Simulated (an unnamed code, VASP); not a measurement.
PbS in VASP and in the unnamed code

```
CELL_PARAMETERS angstrom
3.36137 0.00000 0.00000
0.00000 3.36137 0.00000
0.00000 0.00000 3.36137
ATOMIC_POSITIONS crystal
Pb 0.00000 0.00000 0.00000
S 0.50000 0.50000 0.50000
```

Change from the starting cell: strain -0.080 along x and y, -0.080 along z, atoms carried along.

Alike in both runs: task single point; functional LDA; k mesh 14 × 14 × 14; occupations gaussian, width 0.15 eV; no spin polarisation.

|  | VASP | unnamed code |
| --- | --- | --- |
| version | VASP 6.6.1 | unnamed code |
| potentials or method | VASP PAW LDA potentials, release 64 (Pb_d, S) | scalar-relativistic, plane waves, PAW |
| plane-wave cutoff (eV) | 520 | 420 |
| valence electrons in the cell | 20 | 20 |

The unnamed code gave:

| Quantity | Value |
| --- | --- |
| gap on the k mesh at the Fermi level (eV) | none |
| pressure (GPa) | 15.5 |

**Question.** Estimate VASP's values.

**Answer.** gap on the k mesh at the Fermi level (eV): none; pressure (GPa): 15.6.

LDA's correlation is that of Perdew and Zunger in VASP and of Perdew and Wang (1992) in the unnamed code. A gap of «none» marks a metal or a gap that the smearing closes.

Spin-orbit coupling is off throughout.

Run times:

|  | VASP | unnamed code |
| --- | --- | --- |
| wall time | not given | 4 s |
| run on | 1 core | 1 thread |
| processor | Intel Xeon 6975P-C (Granite Rapids) | not recorded |
| launch command | `mpirun -np 1 vasp_std > vasp.out` | `dft run input.yaml --threads 1 --pin off --max-ram 1228MiB --backend cpu --events-out ev --progress --plain --runs-dir out` |

Each time is that of a single run on a host shared with other jobs, which can slow it. A time includes anything else that the run computed. The unnamed code was a development build.
